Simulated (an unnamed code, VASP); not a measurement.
**Two plane-wave programs on YNbN2**

```
Y Nb N
1.0
     3.51082    0.00000    0.00000
     0.00000    3.51082    0.00000
     0.00000    0.00000    4.96326
Y Nb N
1 1 2
Cartesian
  1.7554 1.7554 2.4816
  0.0000 0.0000 0.0000
  0.0000 0.0000 2.4816
  1.7554 1.7554 0.0000
```

Change from the starting cell: species swapped into the SrCaS2 type (P4/mmm, No. 123).

Alike in both runs: task single point; functional PBE; k mesh 6 × 6 × 4; occupations gaussian, width 0.1 eV; collinear spin.

|  | VASP | unnamed code |
| --- | --- | --- |
| version | VASP 6.6.1 | unnamed code |
| potentials or method | VASP PAW PBE potentials, release 64 (Y_sv, Nb_sv, N) | scalar-relativistic, plane waves, PAW |
| plane-wave cutoff (eV) | 520 | 420 |
| valence electrons in the cell | 34 | 34 |

|  | VASP | unnamed code | unnamed code less VASP |
| --- | --- | --- | --- |
| gap on the k mesh at the Fermi level (eV) | none | none | - |
| net moment per atom (μB) | 0.00 | 0.06 | +0.057 |
| size of the moment on the site where the two differ most (μB) | 0.00 | 0.14 | +0.139 |

Site moments also hang on the region over which each program counts them. A gap of «none» marks a metal or a gap that the smearing closes. The functional is the same, so the differences come from potentials, cutoffs and numerics. The unnamed code's warnings: no starting moments.

Cost of the runs:

|  | VASP | unnamed code |
| --- | --- | --- |
| wall time | not given | 15 s |
| run on | 1 core | 1 thread |
| processor | virtual AMD Turin | Intel Xeon at 2.5 GHz (Skylake/Cascade Lake) |
| launch command | `mpirun -np 1 vasp_std > vasp.out` | `dft run input.yaml --threads 1 --pin off --max-ram 2560MiB --backend cpu --events-out ev --progress --plain --runs-dir out` |

Each time is that of a single run on a host shared with other jobs, which can slow it. A run may also have computed things that aren't shown. The unnamed code was a development build. These times show the scale of the cost.
